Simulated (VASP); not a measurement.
# HfS2 (r.ap) in VASP: single point with PBEsol

Aim: the single point of HfS2 (r.ap) with PBEsol.

Everything below comes from runs of VASP 6.6.1. Logs are shortened: lines on timing, memory, paths and dates and some standing lists are left out, and cuts for length are marked.

## 1. The cell of the first run

The cell holds a slab with vacuum, 9 atoms: a = 6.354 Å, b = 6.354 Å, c = 21.080 Å, α = 90.00°, β = 90.00°, γ = 120.00°.

## 2. Single point, PBEsol

The input, INCAR:

```
SYSTEM = HfS2
PREC = Accurate
ENCUT = 400
EDIFF = 1E-6
ISMEAR = 0
SIGMA = 0.04
LREAL = .False.
LASPH = .True.
NELM = 120
ALGO = Normal
ISIF = 2
LWAVE = .False.
LCHARG = .True.
LDIPOL = .True.
IDIPOL = 3
DIPOL = 0.5 0.5 0.421
GGA = PS
LELF = .True.
LVHAR = .True.
LVACPOTAV = .True.
NBANDS = 43
GGA_COMPAT = .False.
NELMDL = -8
```

The input, KPOINTS:

```
regular mesh
0
Gamma
  6 6 1
  0 0 0
```

The input, POSCAR:

```
HfS2
1.0
    0.0000000000      6.3539955741      0.0000000000
   -5.5027215827     -3.1769977871      0.0000000000
    0.0000000000      0.0000000000     21.0800000000
S Hf
6 3
Direct
    0.6666670000      0.6666670000      0.3545798792
    0.3335958447      1.0001259508      0.3545798275
    1.0001316882      0.3335952273      0.3545798826
    0.3332874929      0.3333640393      0.4885340180
    1.0002090910      0.6669719172      0.4885338003
    0.6668955805      1.0000506127      0.4885334336
    0.3334632767      0.6667942817      0.4214008705
    0.0001308009      0.0001282675      0.4212645425
    0.6667966292      0.3334616182      0.4213090494
```

Potentials or basis: VASP PAW PBE potentials, release 64 (S, Hf_pv).

Launch:

```bash
$ cat potpaw_PBE.64/S/POTCAR potpaw_PBE.64/Hf_pv/POTCAR > POTCAR
$ mpirun -np 1 vasp_std > vasp.out
```

OUTCAR:

```text
SYSTEM = HfS2
   PREC = Accurate
   ENCUT = 400
   EDIFF = 1E-6
   ISMEAR = 0
   LREAL = .False.
   LASPH = .True.
   NELM = 120
   ISIF = 2
   GGA = PS
   NELMDL = -8

 ion  position               nearest neighbor table
   1  0.667  0.667  0.355-   9 2.54   8 2.54   7 2.54
   2  0.334  0.000  0.355-   9 2.54   8 2.54   7 2.54
   3  0.000  0.334  0.355-   9 2.54   8 2.54   7 2.54
   4  0.333  0.333  0.489-   7 2.55   8 2.55   9 2.55
   5  0.000  0.667  0.489-   7 2.55   8 2.55   9 2.55
   6  0.667  0.000  0.489-   7 2.55   8 2.55   9 2.55
   7  0.333  0.667  0.421-   3 2.54   2 2.54   1 2.54   4 2.55   5 2.55   6 2.55   9 3.67   8 3.67
                             8 3.67   9 3.67   9 3.67   8 3.67
   8  0.000  0.000  0.421-   1 2.54   2 2.54   3 2.54   5 2.55   6 2.55   4 2.55   9 3.67   7 3.67
                             7 3.67   9 3.67   9 3.67   7 3.67
   9  0.667  0.333  0.421-   3 2.54   2 2.54   1 2.54   6 2.55   4 2.55   5 2.55   8 3.67   7 3.67
                             8 3.67   7 3.67   7 3.67   8 3.67

  LATTYP: Found a hexagonal cell.
 ALAT       =     6.3539955741
 C/A-ratio  =     3.3175975265

  Lattice vectors:

 A1 = (   0.0000000000,   6.3539955741,   0.0000000000)
 A2 = (  -5.5027215827,  -3.1769977871,   0.0000000000)
 A3 = (   0.0000000000,   0.0000000000,  21.0800000000)

Analysis of symmetry for initial positions (statically):
=====================================================================
 Subroutine PRICEL returns:
 Original cell was already a primitive cell.

 Routine SETGRP: Setting up the symmetry group for a
 hexagonal supercell.

 Subroutine GETGRP returns: Found  3 space group operations
 (whereof  1 operations were pure point group operations)
 out of a pool of 24 trial point group operations.

The static configuration has the point symmetry C_1 .
 The point group associated with its full space group is C_3 .

Analysis of symmetry for dynamics (positions and initial velocities):
=====================================================================
 Subroutine PRICEL returns:
 Original cell was already a primitive cell.

 Routine SETGRP: Setting up the symmetry group for a
 hexagonal supercell.

 Subroutine GETGRP returns: Found  3 space group operations
 (whereof  1 operations were pure point group operations)
 out of a pool of 24 trial point group operations.

The dynamic configuration has the point symmetry C_1 .
 The point group associated with its full space group is C_3 .

 Subroutine INISYM returns: Found  3 space group operations
 (whereof  1 operations are pure point group operations),
 and found     1 'primitive' translations

----------------------------------------------------------------------------------------

                                     Primitive cell

  volume of cell :     737.0468

  direct lattice vectors                    reciprocal lattice vectors
     0.000000000  6.353995574  0.000000000    -0.090864128  0.157381287  0.000000000
    -5.502721583 -3.176997787  0.000000000    -0.181728257  0.000000000  0.000000000
     0.000000000  0.000000000 21.080000000     0.000000000  0.000000000  0.047438330

  length of vectors
     6.353995574  6.353995574 21.080000000     0.181728257  0.181728257  0.047438330

  position of ions in fractional coordinates (direct lattice)
     0.666667000  0.666667000  0.354579879
     0.333595845  0.000125951  0.354579827
     0.000131688  0.333595227  0.354579883
     0.333287493  0.333364039  0.488534018
     0.000209091  0.666971917  0.488533800
     0.666895580  0.000050613  0.488533434
     0.333463277  0.666794282  0.421400871
     0.000130801  0.000128268  0.421264542
     0.666796629  0.333461618  0.421309049

  ion indices of the primitive-cell ions
   primitive index   ion index
                 1           1
                 2           2
                 3           3
                 4           4
                 5           5
                 6           6
                 7           7
                 8           8
                 9           9

----------------------------------------------------------------------------------------

 KPOINTS: regular mesh

Automatic generation of k-mesh.
 Grid dimensions read from file:
 generate k-points for:    6    6    1

 Generating k-lattice:

  Cartesian coordinates                     Fractional coordinates (reciprocal lattice)
    -0.015144021  0.026230214  0.000000000     0.166666667  0.000000000  0.000000000
    -0.030288043  0.000000000  0.000000000     0.000000000  0.166666667  0.000000000
     0.000000000  0.000000000  0.047438330     0.000000000  0.000000000  1.000000000

  Length of vectors
     0.030288043  0.030288043  0.047438330

  Shift w.r.t. Gamma in fractional coordinates (k-lattice)
     0.000000000  0.000000000  0.000000000

 Subroutine IBZKPT returns following result:
 ===========================================

 Found      8 irreducible k-points:

 Following reciprocal coordinates:
            Coordinates               Weight
  0.000000  0.000000  0.000000      1.000000
  0.166667  0.000000  0.000000      6.000000
  0.333333  0.000000  0.000000      6.000000
  0.500000  0.000000  0.000000      3.000000
  0.166667  0.166667  0.000000      6.000000
  0.333333  0.166667  0.000000      6.000000
 -0.333333  0.500000  0.000000      6.000000
  0.333333  0.333333  0.000000      2.000000
   k-points           NKPTS =      8   k-points in BZ     NKDIM =      8   number of bands    NBANDS=     43
   number of dos      NEDOS =    301   number of ions     NIONS =      9
   total plane-waves  NPLWV = 246960
   dimension x,y,z NGX =    42 NGY =   42 NGZ =  140
   dimension x,y,z NGXF=    84 NGYF=   84 NGZF=  280
   ions per type =               6   3
   NGX,Y,Z   is equivalent  to a cutoff of  10.99, 10.99, 11.04 a.u.
   NGXF,Y,Z  is equivalent  to a cutoff of  21.98, 21.98, 22.08 a.u.
 SYSTEM =  HfS2
   PREC   = accura    normal or accurate (medium, high low for compatibility)
   ISTART =      0    job   : 0-new  1-cont  2-samecut
   ICHARG =      2    charge: 1-file 2-atom 10-const
   ISPIN  =      1    spin polarized calculation?
   LNONCOLLINEAR =      F non collinear calculations
   LSORBIT =      F    spin-orbit coupling
   LASPH  =      T    aspherical Exc in radial PAW
   ENCUT  =  400.0 eV  29.40 Ry    5.42 a.u.  10.36 10.36 34.38*2*pi/ulx,y,z
   NELM   =    120;   NELMIN=  2; NELMDL= -8     # of ELM steps
   EDIFF  = 0.1E-05   stopping-criterion for ELM
   LREAL  =      F    real-space projection
   EDIFFG = 0.1E-04   stopping-criterion for IOM
   NSW    =      0    number of steps for IOM
   IBRION =     -1    ionic relax: 0-MD 1-quasi-New 2-CG
   NFREE  =      0    steps in history (QN), initial steepest desc. (CG)
   ISIF   =      2    stress and relaxation
   ISYM   =      2    0-nonsym 1-usesym 2-fastsym
   POTIM  = 0.5000    time-step for ionic-motion
   TEBEG  =    0.0;   TEEND  =   0.0 temperature during run
   PSTRESS=    0.0 pullay stress
   NELECT =      66.0000    total number of electrons
   NUPDOWN=      -1.0000    fix difference up-down
   EMIN   =  10.00;   EMAX   =-10.00  energy-range for DOS
   EFERMI =   0.00;   METHOD = LEGACY
   ISMEAR =     0;   SIGMA  =   0.04  broadening in eV -4-tet -1-fermi 0-gaus
   EFERMI_NEDOS =   21; number of points for ismear=-14 and -15
   IALGO  =     38    algorithm
   IMIX   =      4    mixing-type and parameters
     AMIX     =   0.40;   BMIX     =  1.00
     AMIX_MAG =   1.60;   BMIX_MAG =  1.00
  volume/ion in A,a.u.               =      81.89       552.65
  Fermi-wavevector in a.u.,A,eV,Ry     =   0.732416  1.384065  7.298616  0.536433
  Thomas-Fermi vector in A             =   1.824874
   LORBIT       =      0    0 simple, 1 ext, 2 COOP (PROOUT), +10 PAW based schemes
   GGA     = PS    functional components
   LHFCALC =     F    Hartree Fock is set to
   AEXX    =    0.0000 exact exchange contribution
   IVDW    =     0    specifies the selected vdW correction
   LEPSILON=     F    determine dielectric tensor
   LRPA    =     F    only Hartree local field effects (RPA)
 non-spin polarized calculation
 Gauss-broadening in eV      SIGMA  =   0.04
  energy-cutoff  :      400.00
  volume of cell :      737.05
 maximum number of plane-waves:     13419
 NGX is ok and might be reduce to    42
   NGX = 21   NGY = 21   NGZ = 69

 dipolmoment           0.000000      0.000000     -0.000002 electrons x Angstroem

 number of electron      66.0000000 magnetization

 dipolmoment           0.000000      0.000000      0.006076 electrons x Angstroem

 Free energy of the ion-electron system (eV)
  ---------------------------------------------------
  ext. energy  EPLUGINS =         0.00000000
  ---------------------------------------------------
  free energy    TOTEN  =       -71.99788375 eV

  energy without entropy =      -71.99788375  energy(sigma->0) =      -71.99788375

 E-fermi :  -3.6308     XC(G=0):  -3.0988

 val. band max:       -3.8605006594   @ k =   0.0000   0.0000   0.0000
 cond. band min:      -2.4962778983   @ k =   0.5000   0.0000   0.0000
 fundamental gap:      1.3642227611
 Fermi energy:        -3.6308228101

 k-point     1 :       0.0000    0.0000    0.0000
  band No.  band energies     occupation
      1     -34.4533      2.00000
      2     -34.4533      2.00000
      3     -34.4522      2.00000
      4     -34.4522      2.00000
      5     -34.4446      2.00000
      6     -34.4068      2.00000
[... 35 lines left out ...]
     42      -0.1944      0.00000
     43       1.5433      0.00000

 k-point     2 :       0.1667    0.0000    0.0000
  band No.  band energies     occupation
      1     -34.4809      2.00000
      2     -34.4730      2.00000
      3     -34.4416      2.00000
      4     -34.4213      2.00000
      5     -34.4169      2.00000
      6     -34.4080      2.00000
[... 35 lines left out ...]
     42       0.0161      0.00000
     43       1.4116      0.00000

 k-point     3 :       0.3333    0.0000    0.0000
  band No.  band energies     occupation
      1     -34.5003      2.00000
      2     -34.4663      2.00000
      3     -34.4337      2.00000
      4     -34.4145      2.00000
      5     -34.4092      2.00000
      6     -34.3897      2.00000
[... 35 lines left out ...]
     42       0.1806      0.00000
     43       1.1950      0.00000

 k-point     4 :       0.5000    0.0000    0.0000
  band No.  band energies     occupation
      1     -34.5073      2.00000
      2     -34.4337      2.00000
      3     -34.4328      2.00000
      4     -34.4240      2.00000
      5     -34.4230      2.00000
      6     -34.4101      2.00000
[... 35 lines left out ...]
     42       0.2227      0.00000
     43       1.2133      0.00000

 k-point     5 :       0.1667    0.1667    0.0000
  band No.  band energies     occupation
      1     -34.4844      2.00000
      2     -34.4843      2.00000
      3     -34.4362      2.00000
      4     -34.4111      2.00000
      5     -34.4101      2.00000
      6     -34.3939      2.00000
[... 35 lines left out ...]
     42       0.0954      0.00000
     43       1.0809      0.00000

 k-point     6 :       0.3333    0.1667    0.0000
  band No.  band energies     occupation
      1     -34.4944      2.00000
      2     -34.4630      2.00000
      3     -34.4281      2.00000
      4     -34.4200      2.00000
      5     -34.4175      2.00000
      6     -34.4121      2.00000
[... 35 lines left out ...]
     42       0.2417      0.00000
     43       1.2439      0.00000

 k-point     7 :      -0.3333    0.5000    0.0000
  band No.  band energies     occupation
      1     -34.4944      2.00000
      2     -34.4630      2.00000
      3     -34.4282      2.00000
      4     -34.4199      2.00000
      5     -34.4175      2.00000
      6     -34.4121      2.00000
[... 35 lines left out ...]
     42       0.2417      0.00000
     43       1.2440      0.00000

 k-point     8 :       0.3333    0.3333    0.0000
  band No.  band energies     occupation
      1     -34.4644      2.00000
      2     -34.4641      2.00000
      3     -34.4636      2.00000
      4     -34.4195      2.00000
      5     -34.4186      2.00000
      6     -34.4178      2.00000
[... 35 lines left out ...]
     42       0.0996      0.00000
     43       1.8697      0.00000

------------------------ aborting loop because EDIFF is reached ----------------------------------------

  FORCE on cell =-STRESS in cart. coord.  units (eV):
  Direction    XX          YY          ZZ          XY          YZ          ZX
  --------------------------------------------------------------------------------------
  -------------------------------------------------------------------------------------
  Total       -4.5397772     -4.5397772     -0.4436191     -0.0000003      0.0000000      0.0000000
  in kB       -9.8684754     -9.8684754     -0.9643301     -0.0000006      0.0000000      0.0000000
  external PRESSURE =      -6.9004270 kB  Pullay stress =       0.0000000 kB

 VOLUME and BASIS-vectors are now :
 -----------------------------------------------------------------------------
  energy-cutoff  :      400.00
  volume of cell :      737.05
      direct lattice vectors                 reciprocal lattice vectors
     0.000000000  6.353995574  0.000000000    -0.090864128  0.157381287  0.000000000
    -5.502721583 -3.176997787  0.000000000    -0.181728257  0.000000000  0.000000000
     0.000000000  0.000000000 21.080000000     0.000000000  0.000000000  0.047438330

 POSITION                                       TOTAL-FORCE (eV/Angst)
 -----------------------------------------------------------------------------------
     -3.66848      2.11800      7.47454        -0.002561      0.000711      0.002990
     -0.00069      2.11927      7.47454         0.000665     -0.002573      0.002990
     -1.83568     -1.05899      7.47454         0.001896      0.001863      0.002990
     -1.83441      1.05861     10.29830         0.000276      0.006404     -0.083357
     -3.67016     -2.11764     10.29829         0.005408     -0.003441     -0.083357
     -0.00028      4.23729     10.29828        -0.005684     -0.002963     -0.083357
     -3.66918      0.00042      8.88313        -0.000000      0.000000      0.075917
     -0.00071      0.00042      8.88026         0.000000      0.000000      0.079310
     -1.83495      3.17742      8.88119        -0.000000      0.000000      0.085874
 -----------------------------------------------------------------------------------
    total drift:                                0.013920      0.004581     -0.000265

  FREE ENERGIE OF THE ION-ELECTRON SYSTEM (eV)
  ---------------------------------------------------
  free  energy   TOTEN  =       -71.9978837450 eV

  energy  without entropy=      -71.9978837450  energy(sigma->0) =      -71.99788375

 vacuum level on the upper side and lower side of the slab         2.608         2.577
```

Run time: 13 min. Hardware: 1 thread of Intel Xeon 8259CL, shared host; peak memory 0.58 GiB.

What came out:

```
Free energy            : -71.9979 eV
Largest force          : 0.086 eV/Å
Band gap on the k mesh : 1.36 eV
```

Forces in eV/Å, atoms in the order of the input:
```
S   -0.003  0.001  0.003
S    0.001 -0.003  0.003
S    0.002  0.002  0.003
S    0.000  0.006 -0.083
S    0.005 -0.003 -0.083
S   -0.006 -0.003 -0.083
Hf   0.000  0.000  0.076
Hf   0.000  0.000  0.079
Hf   0.000  0.000  0.086
```

Caveat: the PAW data sets were made with another functional, which shifts forces and pressure a little; spin-orbit coupling is left out, which moves the levels of the heavy elements.
